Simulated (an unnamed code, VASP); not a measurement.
**One calculation of NaF, two programs**

```
CELL_PARAMETERS angstrom
0.00000 2.31471 2.31471
2.31471 0.00000 2.31471
2.31471 2.31471 0.00000
ATOMIC_POSITIONS crystal
Na 0.00000 0.00000 0.00000
F 0.50000 0.50000 0.50000
```

Alike in both runs: functional PBEsol; k mesh 8 × 8 × 8; occupations gaussian, width 0.02 eV; no spin polarisation.

The unnamed code relaxed the structure, and its values are those at the end. VASP's run is a single point on that final structure, the one shown.

|  | VASP | unnamed code |
| --- | --- | --- |
| version | VASP 6.6.1 | unnamed code |
| potentials or method | VASP PAW PBE potentials, release 64 (Na_pv, F) | scalar-relativistic, plane waves, PAW |
| plane-wave cutoff (eV) | 600 | 420 |
| valence electrons in the cell | 14 | 16 |

VASP gave:

| Property | Result |
| --- | --- |
| gap on the k mesh at the Fermi level (eV) | 6.18 |
| least direct gap on the mesh (eV) | 6.18 |
| pressure (GPa) | -0.2 |

Q: Estimate the unnamed code's values.

A: gap on the k mesh at the Fermi level (eV): 6.20; least direct gap on the mesh (eV): 6.20; pressure (GPa): 0.0.

VASP's potentials were made for PBE, not for PBEsol. VASP's potentials hold 14 valence electrons a cell and the unnamed code's 16, so a difference there can come from the potentials and not from the codes.
